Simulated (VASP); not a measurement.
A run of VASP 6.6.1:

The input INCAR:

```
SYSTEM = CsMgF3
PREC = Accurate
ENCUT = 600
EDIFF = 1E-6
ISMEAR = 0
SIGMA = 0.1
LREAL = .FALSE.
LASPH = .TRUE.
NELM = 120
ALGO = Normal
ISIF = 2
LWAVE = .FALSE.
LCHARG = .TRUE.
LELF = .TRUE.
LVHAR = .TRUE.
NBANDS = 24
GGA_COMPAT = .FALSE.
```

File KPOINTS:

```
Automatic mesh
0
G
  4 4 4
  0 0 0
```

Contents of POSCAR:

```
CsMgF3
1.0
    4.2523070000      0.0000000000      0.0000000000
    0.0000000000      4.2523070000      0.0000000000
    0.0000000000      0.0000000000      4.2523070000
Cs Mg F
1 1 3
Direct
    0.0000000000      0.0000000000      0.0000000000
    0.5000000000      0.5000000000      0.5000000000
    0.0000000000      0.5000000000      0.5000000000
    0.5000000000      0.0000000000      0.5000000000
    0.5000000000      0.5000000000      0.0000000000
```

Potentials or basis: VASP PAW LDA potentials, release 64 (Cs_sv, Mg, F).

Launch:

```bash
$ cat potpaw_LDA.64/Cs_sv/POTCAR potpaw_LDA.64/Mg/POTCAR potpaw_LDA.64/F/POTCAR > POTCAR
$ mpirun -np 1 vasp_std > vasp.out
```

Hardware: 1 thread of Intel Xeon 8259CL (shared host).

Problem. How long does it take, and how much memory?

Solution. It took 23 s on 1 thread of Intel Xeon 8259CL (shared host), peak memory 0.15 GiB. Counts: scf iterations 12, k points 10.
